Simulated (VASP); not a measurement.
The system is TaCd3.

```xyz
4
Lattice="4.5000 0.0000 0.0000 0.0000 4.5000 0.0000 0.0000 0.0000 4.5000" Properties=species:S:1:pos:R:3 pbc="T T T"
Ta    0.0000    0.0000    0.0000
Cd    0.0000    2.2500    2.2500
Cd    2.2500    0.0000    2.2500
Cd    2.2500    2.2500    0.0000
```

The cell was generated, and may not be a known phase.

| Property | Result |
| --- | --- |
| Program | VASP 6.6.1 |
| Task | relaxation of cell and atoms |
| Functional | PBE |
| Potentials or basis | VASP PAW PBE potentials, release 64 (Ta_pv, Cd) |
| Cutoff | 500 eV |
| k mesh | 4 × 4 × 4 |
| Occupations | gaussian, width 0.1 eV |
| Spin | no spin polarisation |

At the start: pressure -9.7 GPa; volume 22.78 Å³/atom.

Q: Where does the relaxation end?

A: Over 3 steps the energy falls by 100.9 meV/atom and the volume is 19.88 Å³/atom (-12.7 %); space group Pm-3m (No. 221, to 0.1 Å) before and after.

The path:
```tsv
step	energy change (eV)	largest force (eV/Å)	pressure (GPa)	volume (Å³)
1	0.0000	0.0000	-9.67	91.12
2	-0.2757	0.0000	8.28	74.17
3	-0.4036	0.0000	-0.07	79.54
```

Final structure:
```cif
data_structure
_symmetry_space_group_name_H-M 'P 1'
_symmetry_Int_Tables_number 1
_cell_length_a 4.3006
_cell_length_b 4.3006
_cell_length_c 4.3006
_cell_angle_alpha 90.000
_cell_angle_beta 90.000
_cell_angle_gamma 90.000
_cell_volume 79.54
loop_
_atom_site_label
_atom_site_type_symbol
_atom_site_fract_x
_atom_site_fract_y
_atom_site_fract_z
_atom_site_occupancy
Ta1 Ta 0.00000 0.00000 0.00000 1
Cd1 Cd 0.00000 0.50000 0.50000 1
Cd2 Cd 0.50000 0.00000 0.50000 1
Cd3 Cd 0.50000 0.50000 0.00000 1
```

The PBE cell relaxation behind this (4 atoms in its input) took 1.7 min of wall time on one MPI rank of Intel Xeon (Emerald Rapids). Launch command: `mpirun -np 1 vasp_std > vasp.out`. The host was shared with other jobs.
